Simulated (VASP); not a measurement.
# CO in VASP: single point with PBE+D3(BJ)

Aim: the single point of CO with PBE+D3(BJ).

Everything below comes from runs of VASP 6.6.1. Logs are shortened: lines on timing, memory, paths and dates and some standing lists are left out, and cuts for length are marked.

### Step 1. The cell of the first run

The cell holds a molecule in a box, 2 atoms: a = 15.000 Å, b = 15.500 Å, c = 16.000 Å, α = 90.00°, β = 90.00°, γ = 90.00°.

### Step 2. Single point, PBE+D3(BJ)

File INCAR:

```
PREC = Accurate
ENCUT = 520
EDIFF = 1E-6
ISMEAR = 0
SIGMA = 0.005
LREAL = False
LASPH = True
NELM = 120
ALGO = Normal
ISIF = 2
LWAVE = False
LCHARG = False
GGA = PE
IVDW = 12
NBANDS = 12
ISYM = 0
GGA_COMPAT = False
NELMDL = -8
```

File KPOINTS:

```
regular mesh
0
Gamma
  1 1 1
```

File POSCAR:

```
CO
1.0
   15.0000000000      0.0000000000      0.0000000000
    0.0000000000     15.5000000000      0.0000000000
    0.0000000000      0.0000000000     16.0000000000
C O
1 1
Direct
    0.5018288957      0.4990307551      0.4645799185
    0.4981711043      0.5009692449      0.5354200815
```

Potentials or basis: VASP PAW PBE potentials, release 64 (C, O).

Launch:

```
$ cat potpaw_PBE.64/C/POTCAR potpaw_PBE.64/O/POTCAR > POTCAR
$ mpirun -np 1 vasp_gam > vasp.out
```

OUTCAR:

```text
PREC = Accurate
   ENCUT = 520
   EDIFF = 1E-6
   ISMEAR = 0
   LREAL = False
   LASPH = True
   NELM = 120
   ISIF = 2
   GGA = PE
   IVDW = 12
   ISYM = 0
   NELMDL = -8
 IVDW          = 12

 ion  position               nearest neighbor table
   1  0.502  0.499  0.465-   2 1.14
   2  0.498  0.501  0.535-   1 1.14

IMPORTANT INFORMATION: All symmetrisations will be switched off!
NOSYMM: (Re-)initialisation of all symmetry stuff for point group C_1.

----------------------------------------------------------------------------------------

                                     Primitive cell

  volume of cell :    3720.0000

  direct lattice vectors                    reciprocal lattice vectors
    15.000000000  0.000000000  0.000000000     0.066666667  0.000000000  0.000000000
     0.000000000 15.500000000  0.000000000     0.000000000  0.064516129  0.000000000
     0.000000000  0.000000000 16.000000000     0.000000000  0.000000000  0.062500000

  length of vectors
    15.000000000 15.500000000 16.000000000     0.066666667  0.064516129  0.062500000

  position of ions in fractional coordinates (direct lattice)
     0.501828896  0.499030755  0.464579919
     0.498171104  0.500969245  0.535420081

  ion indices of the primitive-cell ions
   primitive index   ion index
                 1           1
                 2           2

----------------------------------------------------------------------------------------

 KPOINTS: regular mesh

Automatic generation of k-mesh.
 Grid dimensions read from file:
 generate k-points for:    1    1    1

 Generating k-lattice:

  Cartesian coordinates                     Fractional coordinates (reciprocal lattice)
     0.066666667  0.000000000  0.000000000     1.000000000  0.000000000  0.000000000
     0.000000000  0.064516129  0.000000000     0.000000000  1.000000000  0.000000000
     0.000000000  0.000000000  0.062500000     0.000000000  0.000000000  1.000000000

  Length of vectors
     0.066666667  0.064516129  0.062500000

  Shift w.r.t. Gamma in fractional coordinates (k-lattice)
     0.000000000  0.000000000  0.000000000

 Subroutine IBZKPT returns following result:
 ===========================================

 Found      1 irreducible k-points:

 Following reciprocal coordinates:
            Coordinates               Weight
  0.000000  0.000000  0.000000      1.000000
   k-points           NKPTS =      1   k-points in BZ     NKDIM =      1   number of bands    NBANDS=     12
   number of dos      NEDOS =    301   number of ions     NIONS =      2
   total plane-waves  NPLWV = ******
   dimension x,y,z NGX =   112 NGY =  120 NGZ =  120
   dimension x,y,z NGXF=   224 NGYF=  240 NGZF=  240
   ions per type =               1   1
   NGX,Y,Z   is equivalent  to a cutoff of  12.41, 12.87, 12.47 a.u.
   NGXF,Y,Z  is equivalent  to a cutoff of  24.83, 25.74, 24.94 a.u.
 SYSTEM =  unknown system
   PREC   = accura    normal or accurate (medium, high low for compatibility)
   ISTART =      0    job   : 0-new  1-cont  2-samecut
   ICHARG =      2    charge: 1-file 2-atom 10-const
   ISPIN  =      1    spin polarized calculation?
   LNONCOLLINEAR =      F non collinear calculations
   LSORBIT =      F    spin-orbit coupling
   LASPH  =      T    aspherical Exc in radial PAW
   ENCUT  =  520.0 eV  38.22 Ry    6.18 a.u.  27.89 28.82 29.75*2*pi/ulx,y,z
   NELM   =    120;   NELMIN=  2; NELMDL= -8     # of ELM steps
   EDIFF  = 0.1E-05   stopping-criterion for ELM
   LREAL  =      F    real-space projection
   EDIFFG = 0.1E-04   stopping-criterion for IOM
   NSW    =      0    number of steps for IOM
   IBRION =     -1    ionic relax: 0-MD 1-quasi-New 2-CG
   NFREE  =      0    steps in history (QN), initial steepest desc. (CG)
   ISIF   =      2    stress and relaxation
   ISYM   =      0    0-nonsym 1-usesym 2-fastsym
   POTIM  = 0.5000    time-step for ionic-motion
   TEBEG  =    0.0;   TEEND  =   0.0 temperature during run
   PSTRESS=    0.0 pullay stress
   NELECT =      10.0000    total number of electrons
   NUPDOWN=      -1.0000    fix difference up-down
   EMIN   =  10.00;   EMAX   =-10.00  energy-range for DOS
   EFERMI =   0.00;   METHOD = LEGACY
   ISMEAR =     0;   SIGMA  =   0.01  broadening in eV -4-tet -1-fermi 0-gaus
   EFERMI_NEDOS =   21; number of points for ismear=-14 and -15
   IALGO  =     38    algorithm
   IMIX   =      4    mixing-type and parameters
     AMIX     =   0.40;   BMIX     =  1.00
     AMIX_MAG =   1.60;   BMIX_MAG =  1.00
  volume/ion in A,a.u.               =    1860.00     12551.90
  Fermi-wavevector in a.u.,A,eV,Ry     =   0.227629  0.430156  0.704984  0.051815
  Thomas-Fermi vector in A             =   1.017343
   LORBIT       =      0    0 simple, 1 ext, 2 COOP (PROOUT), +10 PAW based schemes
   GGA     = PE    functional components
   LHFCALC =     F    Hartree Fock is set to
   AEXX    =    0.0000 exact exchange contribution
   IVDW    =    12    specifies the selected vdW correction
   LEPSILON=     F    determine dielectric tensor
   LRPA    =     F    only Hartree local field effects (RPA)
 non-spin polarized calculation
 Gauss-broadening in eV      SIGMA  =   0.01
  energy-cutoff  :      520.00
  volume of cell :     3720.00
 maximum number of plane-waves:     50071
 NGX is ok and might be reduce to   112

 number of electron      10.0000007 magnetization

 Free energy of the ion-electron system (eV)
  ---------------------------------------------------
  ext. energy  EPLUGINS =         0.00000000
  ---------------------------------------------------
  free energy    TOTEN  =       -14.78798012 eV

  energy without entropy =      -14.78798012  energy(sigma->0) =      -14.78798012

 E-fermi :  -8.9705     XC(G=0):  -0.1901

 val. band max:       -9.0220007747   @ k =   0.0000   0.0000   0.0000
 cond. band min:      -2.0509825076   @ k =   0.0000   0.0000   0.0000
 fundamental gap:      6.9710182671
 Fermi energy:        -8.9705014712

 k-point     1 :       0.0000    0.0000    0.0000
  band No.  band energies     occupation
      1     -29.3498      2.00000
      2     -14.0236      2.00000
      3     -11.7853      2.00000
      4     -11.7853      2.00000
      5      -9.0220      2.00000
      6      -2.0510      0.00000
      7      -2.0510      0.00000
      8      -0.1346      0.00000
      9       0.3585      0.00000
     10       0.4796      0.00000
     11       0.5199      0.00000
     12       0.5538      0.00000

------------------------ aborting loop because EDIFF is reached ----------------------------------------

 Edisp (eV)   -0.01120

 E8    (eV) :    -0.0034

  FORCE on cell =-STRESS in cart. coord.  units (eV):
  Direction    XX          YY          ZZ          XY          YZ          ZX
  --------------------------------------------------------------------------------------
  -------------------------------------------------------------------------------------
  Total      -0.03527    -0.03718     1.01775    -0.00124     0.02793    -0.05108
  in kB      -0.01519    -0.01601     0.43834    -0.00053     0.01203    -0.02200
  external pressure =        0.14 kB  Pullay stress =        0.00 kB

 VOLUME and BASIS-vectors are now :
 -----------------------------------------------------------------------------
  energy-cutoff  :      520.00
  volume of cell :     3720.00
      direct lattice vectors                 reciprocal lattice vectors
    15.000000000  0.000000000  0.000000000     0.066666667  0.000000000  0.000000000
     0.000000000 15.500000000  0.000000000     0.000000000  0.064516129  0.000000000
     0.000000000  0.000000000 16.000000000     0.000000000  0.000000000  0.062500000

 POSITION                                       TOTAL-FORCE (eV/Angst)
 -----------------------------------------------------------------------------------
      7.52743      7.73498      7.43328         0.045897     -0.024703     -0.944404
      7.47257      7.76502      8.56672        -0.045897      0.024703      0.944404
 -----------------------------------------------------------------------------------
    total drift:                               -0.000451     -0.000486      0.001113

  FREE ENERGIE OF THE ION-ELECTRON SYSTEM (eV)
  ---------------------------------------------------
  free  energy   TOTEN  =       -14.7991795151 eV

  energy  without entropy=      -14.7991795151  energy(sigma->0) =      -14.79917952
```

Wall time 3.6 min (1 thread of Intel Xeon 8481C, shared host); peak memory 2.1 GiB.

What came out:

```
Free energy                     : -14.7992 eV
Largest force                   : 0.946 eV/Å
Gap between the frontier levels : 6.97 eV
Dispersion energy per atom      : -0.006 eV
```

Forces in eV/Å, atoms in the order of the input:
```
C    0.046 -0.025 -0.944
O   -0.046  0.025  0.944
```
